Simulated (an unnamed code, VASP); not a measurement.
# One calculation of SnSe2, two programs

```
CELL_PARAMETERS angstrom
0.00000 3.40686 3.40686
3.40686 0.00000 3.40686
3.40686 3.40686 0.00000
ATOMIC_POSITIONS crystal
Sn 0.00000 0.00000 0.00000
Se 0.25000 0.25000 0.25000
Se 0.75000 0.75000 0.75000
```

Alike in both runs: task single point; functional PBE; k mesh 4 × 4 × 4; occupations methfessel-paxton of order 1, width 0.05 eV; no spin polarisation.

|  | VASP | unnamed code |
| --- | --- | --- |
| version | VASP 6.6.1 | unnamed code |
| potentials or method | VASP PAW PBE potentials, release 64 (Sn_d, Se) | plane waves |
| plane-wave cutoff (eV) | 520 | 420 |
| valence electrons in the cell | 26 | 46 |

|  | VASP | unnamed code | unnamed code less VASP |
| --- | --- | --- | --- |
| pressure (GPa) | 1.7 | 1.7 | -0.02 |

The functional is the same, so the differences come from potentials, cutoffs and numerics. VASP's potentials hold 26 valence electrons a cell and the unnamed code's 46, so a difference there can come from the potentials and not from the codes.

The k mesh is coarse, so the values compare programs but aren't converged.

Run times:

|  | VASP | unnamed code |
| --- | --- | --- |
| wall time | not given | 3.9 s |
| run on | 1 core | 4 threads |
| processor | AMD EPYC 7R13 (Zen 3) | Intel Xeon at 2.5 GHz (Skylake/Cascade Lake) |
| launch command | `mpirun -np 1 vasp_std > vasp.out` | `dft run input.yaml --threads 4 --pin off --max-ram 3686MiB --backend cpu --events-out ev --progress --plain --runs-dir out` |

Each time is that of a single run on a shared host, so it is rough. A run may also have computed things that aren't shown. The unnamed code was a development build. These times show the scale of the cost.
